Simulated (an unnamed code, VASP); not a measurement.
**Na4Hg: VASP beside the unnamed code**

```
Na Hg
1.0
    10.36524    0.00000    0.00000
    -5.18262    8.97656    0.00000
     0.00000    0.00000    3.45996
Na Hg
4 1
Direct
  0.52172 0.47828 0.50000
  0.52172 0.04345 0.50000
  0.95655 0.47828 0.50000
  0.33333 0.66667 0.50000
  0.66667 0.33333 0.00000
```

Alike in both runs: functional PBE; k mesh 6 × 6 × 8; occupations gaussian, width 0.1 eV; no spin polarisation.

The unnamed code relaxed the structure, and its values are those at the end. VASP's run is a single point on that final structure, the one shown.

```csv
,VASP,unnamed code
version,VASP 6.6.1,unnamed code
potentials or method,"VASP PAW PBE potentials, release 64 (Na_pv, Hg)","scalar-relativistic, plane waves, PAW"
plane-wave cutoff (eV),520,420
valence electrons in the cell,40,56
```

```tsv
	VASP	unnamed code	unnamed code less VASP
gap on the k mesh at the Fermi level (eV)	none	none	-
pressure (GPa)	0.0	0.0	+0.01
```

A gap of «none» marks a metal or a gap that the smearing closes. VASP's potentials hold 40 valence electrons a cell and the unnamed code's 56, so a difference there can come from the potentials and not from the codes.

Neither program's run includes spin-orbit coupling.

How long it took:

- unnamed code: 261 s of wall time on 1 thread of an Intel Xeon 6975P-C (Granite Rapids), started by `dft run input.yaml --threads 1 --pin off --max-ram 2560MiB --backend cpu --events-out ev --progress --plain --runs-dir out`.

Each run was timed once on a shared host, so it is rough. The unnamed code's time covers its whole relaxation, of 15 steps. The unnamed code was a development build.
